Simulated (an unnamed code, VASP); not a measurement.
One calculation of BiB2As, two programs

```xyz
4
Lattice="3.6144 0.0000 0.0000 0.0000 3.6144 0.0000 0.0000 0.0000 5.1734" Properties=species:S:1:pos:R:3 pbc="T T T"
As    0.0000    0.0000    0.0000
B     0.0000    1.8072    4.0392
B     1.8072    0.0000    1.1342
Bi    1.8072    1.8072    2.5867
```

Alike in both runs: task single point; functional PBE; k mesh 8 × 8 × 6; no spin polarisation.

|  | VASP | unnamed code |
| --- | --- | --- |
| version | VASP 6.6.1 | unnamed code |
| potentials or method | VASP PAW PBE potentials, release 64 (As, B, Bi_d) | plane waves, PAW |
| plane-wave cutoff (eV) | 520 | 420 |
| occupations | gaussian, width 0.01 eV | fixed |
| valence electrons in the cell | 26 | 36 |

|  | VASP | unnamed code | unnamed code less VASP |
| --- | --- | --- | --- |
| gap on the k mesh at the Fermi level (eV) | 0.34 | 0.35 | +0.010 |
| pressure (GPa) | 1.8 | 1.7 | -0.13 |
| rms of the force components (eV/Å) | 0.006 | 0.017 | +0.0115 |

VASP's potentials hold 26 valence electrons a cell and the unnamed code's 36, so a difference there can come from the potentials and not from the codes.

Spin-orbit coupling is off throughout.

Run times:

- unnamed code: 6.5 s of wall time on 2 threads of an Arm Neoverse V1, started by `dft run input.yaml --threads 2 --pin off --max-ram 2764MiB --backend cpu --events-out ev --progress --plain --runs-dir out`.

Each run was timed once on a host shared with other jobs, which can slow it. A run may also have computed things that aren't shown. The unnamed code was a development build. These times show the scale of the cost.
